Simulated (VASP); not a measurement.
# LiNbO3 (R-3c) in VASP: notebook

Runs on LiNbO3. Level: LDA. Tasks: relaxation of the atoms, relaxation of shape and atoms at fixed volume.

All numbers are computed with VASP 6.6.1; they aren't measurements. Logs are shortened: lines on timing, memory, paths and dates and some standing lists are left out, and cuts for length are marked.

## Step 1: The cell of the first run

Symmetry: R-3c, No. 167, trigonal system. Conventional cell: a = 5.138 Å, b = 5.138 Å, c = 13.499 Å, α = 90.00°, β = 90.00°, γ = 120.00°. Li (site symmetry 32) has 3 O at 1.92 Å within 2.6 Å. Within 2.6 Å of Nb (site symmetry -3) lie 6 O at 1.97 Å. Within 2.6 Å of O (site symmetry 2) lie 1 Li at 1.92 Å and 2 Nb at 1.97 Å.

## Step 2: Relaxation of the atoms, LDA

The input, INCAR:

```
PREC = Accurate
ENCUT = 520
EDIFF = 1E-7
ISMEAR = 0
SIGMA = 0.02
LREAL = False
LASPH = True
NELM = 60
ALGO = Normal
ISIF = 2
LWAVE = False
LCHARG = False
GGA = CA
IBRION = 2
NSW = 60
EDIFFG = -0.01
KPAR = 4
```

The input, KPOINTS:

```
regular mesh
0
Gamma
  6 6 6
```

The input, POSCAR:

```
LiNbO3
1.0
    2.5689000000      1.4831551065      4.4995666667
   -2.5689000000      1.4831551065      4.4995666667
    0.0000000000     -2.9663102130      4.4995666667
Li Nb O
2 2 6
Direct
    0.2500000000      0.2500000000      0.2500000000
    0.7500000000      0.7500000000      0.7500000000
    0.0000000000      0.0000000000      0.0000000000
    0.5000000000      0.5000000000      0.5000000000
    0.1243500000      0.3756500000      0.7500000000
    0.7500000000      0.1243500000      0.3756500000
    0.3756500000      0.7500000000      0.1243500000
    0.2500000000      0.8756500000      0.6243500000
    0.8756500000      0.6243500000      0.2500000000
    0.6243500000      0.2500000000      0.8756500000
```

Potentials or basis: VASP PAW LDA potentials, release 64 (Li_sv, Nb_sv, O).

Launch:

```console
> cat potpaw_LDA.64/Li_sv/POTCAR potpaw_LDA.64/Nb_sv/POTCAR potpaw_LDA.64/O/POTCAR > POTCAR
> mpirun -np 4 vasp_std > vasp.out
```

OUTCAR:

```text
PREC = Accurate
   ENCUT = 520
   EDIFF = 1E-7
   ISMEAR = 0
   LREAL = False
   LASPH = True
   NELM = 60
   ISIF = 2
   GGA = CA
   IBRION = 2
   NSW = 60
   EDIFFG = -0.01

 ion  position               nearest neighbor table
   1  0.250  0.250  0.250-   8 1.92  10 1.92   9 1.92
   2  0.750  0.750  0.750-   6 1.92   7 1.92   5 1.92
   3  0.000  0.000  0.000-   5 1.97   9 1.97   8 1.97   6 1.97   7 1.97  10 1.97
   4  0.500  0.500  0.500-   5 1.97   9 1.97   7 1.97  10 1.97   6 1.97   8 1.97
   5  0.124  0.376  0.750-   2 1.92   3 1.97   4 1.97
   6  0.750  0.124  0.376-   2 1.92   3 1.97   4 1.97
   7  0.376  0.750  0.124-   2 1.92   4 1.97   3 1.97
   8  0.250  0.876  0.624-   1 1.92   3 1.97   4 1.97
   9  0.876  0.624  0.250-   1 1.92   3 1.97   4 1.97
  10  0.624  0.250  0.876-   1 1.92   4 1.97   3 1.97

  LATTYP: Found a trigonal (rhomboedric) cell.
 ALAT       =     5.3893502825
 COS(alpha) =     0.5455861393

  Lattice vectors:

 A1 = (   2.5689000000,   1.4831551065,   4.4995666667)
 A2 = (  -2.5689000000,   1.4831551065,   4.4995666667)
 A3 = (   0.0000000000,  -2.9663102130,   4.4995666667)

Analysis of symmetry for initial positions (statically):
=====================================================================
 Subroutine PRICEL returns:
 Original cell was already a primitive cell.

 Routine SETGRP: Setting up the symmetry group for a
 trigonal (rhombohedral) supercell.

 Subroutine GETGRP returns: Found 12 space group operations
 (whereof  6 operations were pure point group operations)
 out of a pool of 12 trial point group operations.

The static configuration has the point symmetry S_6 .
 The point group associated with its full space group is D_3d.

Analysis of symmetry for dynamics (positions and initial velocities):
=====================================================================
 Subroutine PRICEL returns:
 Original cell was already a primitive cell.

 Routine SETGRP: Setting up the symmetry group for a
 trigonal (rhombohedral) supercell.

 Subroutine GETGRP returns: Found 12 space group operations
 (whereof  6 operations were pure point group operations)
 out of a pool of 12 trial point group operations.

The dynamic configuration has the point symmetry S_6 .
 The point group associated with its full space group is D_3d.

 Subroutine INISYM returns: Found 12 space group operations
 (whereof  6 operations are pure point group operations),
 and found     1 'primitive' translations

----------------------------------------------------------------------------------------

                                     Primitive cell

  volume of cell :     102.8622

  direct lattice vectors                    reciprocal lattice vectors
     2.568900000  1.483155106  4.499566667     0.194635836  0.112373053  0.074081208
    -2.568900000  1.483155106  4.499566667    -0.194635836  0.112373053  0.074081208
     0.000000000 -2.966310213  4.499566667     0.000000000 -0.224746105  0.074081208

  length of vectors
     5.389350283  5.389350283  5.389350283     0.236640734  0.236640734  0.236640734

  position of ions in fractional coordinates (direct lattice)
     0.250000000  0.250000000  0.250000000
     0.750000000  0.750000000  0.750000000
     0.000000000  0.000000000  0.000000000
     0.500000000  0.500000000  0.500000000
     0.124350000  0.375650000  0.750000000
     0.750000000  0.124350000  0.375650000
     0.375650000  0.750000000  0.124350000
     0.250000000  0.875650000  0.624350000
     0.875650000  0.624350000  0.250000000
     0.624350000  0.250000000  0.875650000

  ion indices of the primitive-cell ions
   primitive index   ion index
                 1           1
                 2           2
                 3           3
                 4           4
                 5           5
                 6           6
                 7           7
                 8           8
                 9           9
                10          10

----------------------------------------------------------------------------------------

 KPOINTS: regular mesh

Automatic generation of k-mesh.
 Grid dimensions read from file:
 generate k-points for:    6    6    6

 Generating k-lattice:

  Cartesian coordinates                     Fractional coordinates (reciprocal lattice)
     0.032439306  0.018728842  0.012346868     0.166666667 -0.000000000  0.000000000
    -0.032439306  0.018728842  0.012346868    -0.000000000  0.166666667  0.000000000
     0.000000000 -0.037457684  0.012346868     0.000000000  0.000000000  0.166666667

  Length of vectors
     0.039440122  0.039440122  0.039440122

  Shift w.r.t. Gamma in fractional coordinates (k-lattice)
     0.000000000  0.000000000  0.000000000

 Subroutine IBZKPT returns following result:
 ===========================================

 Found     32 irreducible k-points:

 Following reciprocal coordinates:
            Coordinates               Weight
  0.000000  0.000000  0.000000      1.000000
  0.166667 -0.000000 -0.000000      6.000000
  0.333333  0.000000  0.000000      6.000000
  0.500000 -0.000000  0.000000      3.000000
  0.166667  0.166667 -0.000000      6.000000
  0.333333  0.166667  0.000000     12.000000
[... 16 lines left out ...]
  0.500000  0.500000  0.166667      6.000000
 -0.333333  0.500000  0.166667     12.000000
 [... further k-points ...]
   k-points           NKPTS =     32   k-points in BZ     NKDIM =     32   number of bands    NBANDS=     40
   number of dos      NEDOS =    301   number of ions     NIONS =     10
   total plane-waves  NPLWV =  64000
   dimension x,y,z NGX =    40 NGY =   40 NGZ =   40
   dimension x,y,z NGXF=    80 NGYF=   80 NGZF=   80
   ions per type =               2   2   6
   NGX,Y,Z   is equivalent  to a cutoff of  12.34, 12.34, 12.34 a.u.
   NGXF,Y,Z  is equivalent  to a cutoff of  24.68, 24.68, 24.68 a.u.
 SYSTEM =  unknown system
   PREC   = accura    normal or accurate (medium, high low for compatibility)
   ISTART =      0    job   : 0-new  1-cont  2-samecut
   ICHARG =      2    charge: 1-file 2-atom 10-const
   ISPIN  =      1    spin polarized calculation?
   LNONCOLLINEAR =      F non collinear calculations
   LSORBIT =      F    spin-orbit coupling
   LASPH  =      T    aspherical Exc in radial PAW
   ENCUT  =  520.0 eV  38.22 Ry    6.18 a.u.  10.02 10.02 10.02*2*pi/ulx,y,z
   NELM   =     60;   NELMIN=  2; NELMDL= -5     # of ELM steps
   EDIFF  = 0.1E-06   stopping-criterion for ELM
   LREAL  =      F    real-space projection
   EDIFFG = -.1E-01   stopping-criterion for IOM
   NSW    =     60    number of steps for IOM
   IBRION =      2    ionic relax: 0-MD 1-quasi-New 2-CG
   NFREE  =      1    steps in history (QN), initial steepest desc. (CG)
   ISIF   =      2    stress and relaxation
   ISYM   =      2    0-nonsym 1-usesym 2-fastsym
   POTIM  = 0.5000    time-step for ionic-motion
   TEBEG  =    0.0;   TEEND  =   0.0 temperature during run
   PSTRESS=    0.0 pullay stress
   NELECT =      68.0000    total number of electrons
   NUPDOWN=      -1.0000    fix difference up-down
   EMIN   =  10.00;   EMAX   =-10.00  energy-range for DOS
   EFERMI =   0.00;   METHOD = LEGACY
   ISMEAR =     0;   SIGMA  =   0.02  broadening in eV -4-tet -1-fermi 0-gaus
   EFERMI_NEDOS =   21; number of points for ismear=-14 and -15
   IALGO  =     38    algorithm
   IMIX   =      4    mixing-type and parameters
     AMIX     =   0.40;   BMIX     =  1.00
     AMIX_MAG =   1.60;   BMIX_MAG =  1.00
  volume/ion in A,a.u.               =      10.29        69.41
  Fermi-wavevector in a.u.,A,eV,Ry     =   1.426130  2.694996 27.672180  2.033848
  Thomas-Fermi vector in A             =   2.546440
   LORBIT       =      0    0 simple, 1 ext, 2 COOP (PROOUT), +10 PAW based schemes
   GGA     = CA    functional components
   LHFCALC =     F    Hartree Fock is set to
   AEXX    =    0.0000 exact exchange contribution
   IVDW    =     0    specifies the selected vdW correction
   LEPSILON=     F    determine dielectric tensor
   LRPA    =     F    only Hartree local field effects (RPA)
 conjugate gradient relaxation of ions
 non-spin polarized calculation
 Gauss-broadening in eV      SIGMA  =   0.02
  energy-cutoff  :      520.00
  volume of cell :      102.86
 maximum number of plane-waves:      2807
   NGX = 19   NGY = 19   NGZ = 19

--------------------------------------- Ionic step        1  -------------------------------------------

 number of electron      67.9999985 magnetization

 Free energy of the ion-electron system (eV)
  ---------------------------------------------------
  ext. energy  EPLUGINS =         0.00000000
  ---------------------------------------------------
  free energy    TOTEN  =       -87.35106954 eV

  energy without entropy =      -87.35106954  energy(sigma->0) =      -87.35106954

------------------------ aborting loop because EDIFF is reached ----------------------------------------

  FORCE on cell =-STRESS in cart. coord.  units (eV):
  Direction    XX          YY          ZZ          XY          YZ          ZX
  --------------------------------------------------------------------------------------
  -------------------------------------------------------------------------------------
  Total       -0.6724021     -0.6724021      0.1142827      0.0000000     -0.0000000     -0.0000000
  in kB      -10.4733093    -10.4733093      1.7800622      0.0000000     -0.0000000     -0.0000000
  external PRESSURE =      -6.3888521 kB  Pullay stress =       0.0000000 kB
[... 73 lines left out ...]
  energy  without entropy=      -87.3521110321  energy(sigma->0) =      -87.35211103

--------------------------------------- Ionic step        3  -------------------------------------------

 number of electron      67.9999985 magnetization

 Free energy of the ion-electron system (eV)
  ---------------------------------------------------
  ext. energy  EPLUGINS =         0.00000000
  ---------------------------------------------------
  free energy    TOTEN  =       -87.35254561 eV

  energy without entropy =      -87.35254561  energy(sigma->0) =      -87.35254561

 E-fermi :   3.8942     XC(G=0): -11.5011

 val. band max:        3.7625268504   @ k =  -0.1667   0.1667   0.0000
 cond. band min:       6.3634305139   @ k =   0.5000   0.5000   0.0000
 fundamental gap:      2.6009036635
 Fermi energy:         3.8941798066

 k-point     1 :       0.0000    0.0000    0.0000
  band No.  band energies     occupation
      1     -50.1809      2.00000
      2     -50.1616      2.00000
      3     -37.8023      2.00000
      4     -37.7994      2.00000
      5     -26.6642      2.00000
      6     -26.6642      2.00000
[... 1021 lines left out ...]
     39       8.9584      0.00000
     40       9.1844      0.00000

 [... further k-points ...]

------------------------ aborting loop because EDIFF is reached ----------------------------------------

  FORCE on cell =-STRESS in cart. coord.  units (eV):
  Direction    XX          YY          ZZ          XY          YZ          ZX
  --------------------------------------------------------------------------------------
  -------------------------------------------------------------------------------------
  Total       -0.2852337     -0.2852337      0.4116257      0.0000000     -0.0000000      0.0000000
  in kB       -4.4427894     -4.4427894      6.4114661      0.0000000     -0.0000000      0.0000000
  external PRESSURE =      -0.8247043 kB  Pullay stress =       0.0000000 kB
[... 25 lines left out ...]
  FREE ENERGIE OF THE ION-ELECTRON SYSTEM (eV)
  ---------------------------------------------------
  free  energy   TOTEN  =       -87.3525456114 eV

  energy  without entropy=      -87.3525456114  energy(sigma->0) =      -87.35254561

 reached required accuracy - stopping structural energy minimisation
```

Run time: 3 min. Hardware: 4 MPI ranks of AMD EPYC 7R43 (Zen 3), shared host; peak memory 0.24 GiB.

Results:

| Property | Result |
| --- | --- |
| Free energy | -87.3525 eV |
| Energy gained by relaxing | 0.1 meV/atom |
| Ionic steps | 3 |
| Band gap on the k mesh | 2.60 eV (least direct gap 2.67 eV) |

The path:
```csv
step,energy change (eV),largest force (eV/Å),pressure (GPa)
1,0.0000,0.0684,-0.64
2,-0.0010,0.0370,-0.39
3,-0.0015,0.0003,-0.08
```

Final structure:
```yaml
crystal:
  lattice:
    - [2.56890, 1.48316, 4.49957]
    - [-2.56890, 1.48316, 4.49957]
    - [0.00000, -2.96631, 4.49957]
  atoms:
    - { symbol: Li, position: [0.25000, 0.25000, 0.25000] }
    - { symbol: Li, position: [0.75000, 0.75000, 0.75000] }
    - { symbol: Nb, position: [0.00000, 0.00000, 0.00000] }
    - { symbol: Nb, position: [0.50000, 0.50000, 0.50000] }
    - { symbol: O, position: [0.12575, 0.37425, 0.75000] }
    - { symbol: O, position: [0.75000, 0.12575, 0.37425] }
    - { symbol: O, position: [0.37425, 0.75000, 0.12575] }
    - { symbol: O, position: [0.25000, 0.87425, 0.62575] }
    - { symbol: O, position: [0.87425, 0.62575, 0.25000] }
    - { symbol: O, position: [0.62575, 0.25000, 0.87425] }
```

Caveat: the cutoff is under 1.25 times the usual one of these potentials, so pressure, stress and relaxed cells hold a basis-set (Pulay) error. A k mesh can miss the band edges.

## Step 3: Relaxation of shape and atoms at fixed volume, LDA (11.30 Å³/atom)

This run uses another cell than the first one, of 11.30 Å³/atom.

The input, INCAR:

```
ALGO = Normal
EDIFF = 1E-7
EDIFFG = -0.01
ENCUT = 600
GGA = CA
IBRION = 2
ISIF = 4
ISMEAR = 0
LASPH = T
LCHARG = F
LREAL = F
LWAVE = F
NELM = 80
NSW = 50
PREC = Accurate
SIGMA = 0.02
```

The input, KPOINTS:

```
k-points
0
Gamma
  6 6 6
```

The input, POSCAR:

```
LiNbO3
1.0
    2.6472990434      1.5284188153      4.6541753698
   -2.6472990434      1.5284188153      4.6541753698
    0.0000000000     -3.0568376307      4.6541753698
Li Nb O
2 2 6
Direct
    0.2500000000      0.2500000000      0.2500000000
    0.7500000000      0.7500000000      0.7500000000
    0.0000000000      0.0000000000      0.0000000000
    0.5000000000      0.5000000000      0.5000000000
    0.1363784578      0.3636215422      0.7500000000
    0.7500000000      0.1363784578      0.3636215422
    0.3636215422      0.7500000000      0.1363784578
    0.2500000000      0.8636215422      0.6363784578
    0.8636215422      0.6363784578      0.2500000000
    0.6363784578      0.2500000000      0.8636215422
```

Potentials or basis: VASP PAW LDA potentials, release 64 (Li_sv, Nb_sv, O).

Launch:

```console
> cat potpaw_LDA.64/Li_sv/POTCAR potpaw_LDA.64/Nb_sv/POTCAR potpaw_LDA.64/O/POTCAR > POTCAR
> mpirun -np 1 vasp_std > vasp.out
```

Run time: 26 min. Hardware: 1 thread of Oxide Virtual Turin-like, shared host; peak memory 0.32 GiB.

The run converged. Its results:

| Property | Result |
| --- | --- |
| Free energy | -86.9540 eV |
| Energy gained by relaxing | 3.5 meV/atom |
| Ionic steps | 6 |
| Pressure after relaxing | -12.5 GPa |
| Band gap on the k mesh | 2.29 eV (least direct gap 2.42 eV) |

Forces in eV/Å, atoms in the order of the input:
```
Li   0.000  0.000  0.000
Li   0.000  0.000  0.000
Nb   0.000  0.000  0.000
Nb   0.000  0.000  0.000
O    0.003  0.000  0.000
O   -0.001  0.002  0.000
O   -0.001 -0.002  0.000
O    0.001 -0.002  0.000
O   -0.003  0.000  0.000
O    0.001  0.002  0.000
```

Step by step:
```csv
step,energy change (eV),largest force (eV/Å),pressure (GPa),volume (Å³)
1,0.0000,0.2651,-15.11,112.99
2,-0.0171,0.1812,-14.36,112.99
3,-0.0321,0.0161,-12.78,112.99
4,-0.0321,0.0069,-12.69,112.99
5,-0.0344,0.0037,-12.55,112.99
6,-0.0347,0.0027,-12.49,112.99
```

Final structure:
```
Li Nb O
1.0
     2.65242    1.53138    4.63622
    -2.65242    1.53138    4.63622
     0.00000   -3.06275    4.63622
Li Nb O
2 2 6
Direct
  0.25000 0.25000 0.25000
  0.75000 0.75000 0.75000
  0.00000 0.00000 0.00000
  0.50000 0.50000 0.50000
  0.14485 0.35515 0.75000
  0.75000 0.14485 0.35515
  0.35515 0.75000 0.14485
  0.25000 0.85515 0.64485
  0.85515 0.64485 0.25000
  0.64485 0.25000 0.85515
```

Levels at points of the mesh, in eV from the valence-band top:
| k point | band 32 | band 33 | band 34 | band 35 | band 36 | band 37 |
| --- | --- | --- | --- | --- | --- | --- |
| (0.00, 0.00, 0.00) | -0.20 | -0.14 | -0.14 | 2.32 | 2.32 | 2.52 |
| (0.50, 0.00, 0.00) | -0.34 | -0.24 | -0.24 | 3.94 | 3.94 | 4.01 |
| (0.50, 0.50, 0.00) | -0.42 | -0.38 | -0.17 | 2.29 | 3.62 | 3.97 |
| (0.50, 0.50, 0.50) | -0.34 | -0.34 | -0.34 | 4.02 | 4.02 | 4.27 |

Caveat: the cutoff is under 1.25 times the usual one of these potentials, so pressure, stress and relaxed cells hold a basis-set (Pulay) error. A k mesh can miss the band edges.
